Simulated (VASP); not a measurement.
Write the native input for VASP 6.6.1 that does the following.

* Task: single point
* Functional: PBEsol
* Potentials or basis: VASP PAW PBE potentials, release 64 (Si, O, Ga_d)
* Cutoff: 520 eV
* k mesh: 1 × 1 × 1
* Occupations: fermi-dirac, width 0.02 eV
* Spin: collinear spin
* Dipole correction: no
* Further INCAR settings: LREAL = Auto; ALGO = Normal; EDIFF = 1e-06; NBANDS = 168

The structure of GaSi16O32 (a cell with a defect) lies in POSCAR:

```
GaSi16O32
1.0
    0.0543100000      6.1855000000      6.1923340000
    0.0543100000     -6.1855000000      6.1923340000
    7.1400000000      0.0000000000      0.0000000000
Si O Ga
16 32 1
Direct
    0.1619081782      0.8819793123      0.6362053880
    0.3637444317      0.0778176675      0.1028457650
    0.3193169024      0.6070220192      0.8456289262
    0.1398539072      0.4260393408      0.3741689549
    0.3507784251      0.1789410635      0.5398922878
    0.5700995425      0.3954491505      0.7241542088
    0.1443630746      0.3069691695      0.9811327935
    0.9086614399      0.0643157929      0.7603021858
    0.6814980479      0.3995159931      0.1364131831
    0.8315054390      0.5799978810      0.5618825287
    0.8015589362      0.0931440950      0.3374381902
    0.6139578823      0.8971686170      0.8796541624
    0.8527050303      0.6816921776     -0.0017133211
    0.0714999548      0.8904636602      0.1926268566
    0.6165201078      0.8218389988      0.4605998203
    0.4180492215      0.6081551143      0.2229365326
    0.7219789726      0.2288741306      0.2154144493
    0.4857622547      0.0022605167     -0.0345524533
    0.0079372801      0.7248558800      0.0960086840
    0.4848451655      0.7560762705      0.3207710864
    0.6108801183      0.3990783238      0.9421357363
    0.3859977909      0.1292683430      0.3263047474
    0.8909695573      0.1502371993      0.5538588321
    0.0883381581      0.3314227915      0.1985438071
    0.2647899589      0.0400708577      0.6601880965
    0.2160360400      0.9572372363      0.0784705222
    0.1890206717      0.5024149001      0.9415613633
    0.2625656668      0.5276210382      0.2796757647
    0.3249485875      0.2400241675      1.0208006064
   -0.0024119326      0.9005708497      0.7557452366
    0.2066286080      0.3051493420      0.5325217562
    0.4228087628      0.5184841326      0.6920277847
    0.2418444636      0.7447140780      0.7340504210
   -0.0086419920      0.5076299342      0.4706582584
    0.5079149746      0.2213577035      0.6510914847
    0.9843674529      0.1701891327      0.9292851585
    0.1187738530      0.8541064858      0.4122356959
    0.8604374454      0.6508828419      0.7799328004
    0.4216789410      0.6772120426      0.0212351864
    0.5584603709      0.8150766509      0.6824374236
    0.8255012734      0.5241836758      0.0937673124
    0.7202469304      0.4394288882      0.5898064435
    0.6510485254      0.9993307985      0.4271663724
    0.7477500925      0.0107522751      0.8100848370
    0.7694880122      0.7323851103      0.4232959763
    0.5485818813      0.4747640816      0.2685605155
    0.6973915074      0.7907065183      0.0503615401
    0.9332437812      0.0092764382      0.2443153679
   -0.0499076442      0.3729199365      0.7488315410
```

These files were run (other wordings do the same):

INCAR

```
PREC     = Accurate       # precision mode
ENCUT    = 520            # plane-wave cutoff, eV
EDIFF    = 1E-6           # SCF threshold, eV
ISMEAR   = -1             # smearing method
SIGMA    = 0.02           # smearing width, eV
LREAL    = Auto         
LASPH    = T              # aspherical terms in the spheres
NELM     = 200            # most SCF steps
ALGO     = Normal         # electronic algorithm
ISIF     = 2              # what is computed and relaxed
LWAVE    = F              # write WAVECAR
LCHARG   = F              # write CHGCAR
ISPIN    = 2              # spin polarisation
MAGMOM   = 0 0 0 0 0 0 0 0 0 0 0 0 0 0 0 0 0 0 0 0 0 0 0 0 0 0 0 0 0 0 0 0 0 0 0 0 0 0 0 0 0 0 0 0 0 0 0 0 1 # initial moments
LORBIT   = 11             # projections on sites
GGA      = PS             # functional
NBANDS   = 168            # bands
GGA_COMPAT= F
```

KPOINTS

```
Automatic mesh
0
Gamma
  1 1 1
```

Potentials or basis: VASP PAW PBE potentials, release 64 (Si, O, Ga_d).

Command:

```bash
$ cat potpaw_PBE.64/Si/POTCAR potpaw_PBE.64/O/POTCAR potpaw_PBE.64/Ga_d/POTCAR > POTCAR
$ mpirun -np 1 vasp_gam > vasp.out
```

Results of the run:

| Quantity | Value |
| --- | --- |
| Pressure | 4.8 GPa |
| Largest force | 5.571 eV/Å |
| Band gap on the k mesh | 0.83 eV |
| Net moment | 1.00 μB per cell |
| Site moments | Si +0.00, +0.01, +0.18, -0.00 (each value once); O +0.00, +0.01, -0.00, +0.07, +0.02, +0.09, +0.04 (each value once); Ga +0.16 μB |
| Valence electrons inside the program's atomic spheres | Si 1.61, 1.63, 1.67, 1.70, 1.58, 1.56, 1.52, 1.71, 1.66, 1.55, 1.60, 1.62, 1.72, 1.57, 1.68, 1.73; O 5.20, 5.27, 5.19, 5.24, 5.32, 5.12, 5.26, 5.17, 5.16, 5.30, 5.21, 5.18, 5.29, 5.15, 5.09, 5.22, 5.13 (each value once); Ga 11.66 |

Caveat: the k points lie up to 0.88 Å⁻¹ apart, too coarse for converged energies, forces and pressures; the PAW data sets were made with another functional, which shifts forces and pressure a little.

Wall time 8.3 min on 1 thread of Oxide Virtual Turin-like Processor, with other jobs on the host, peak memory 0.73 GiB.
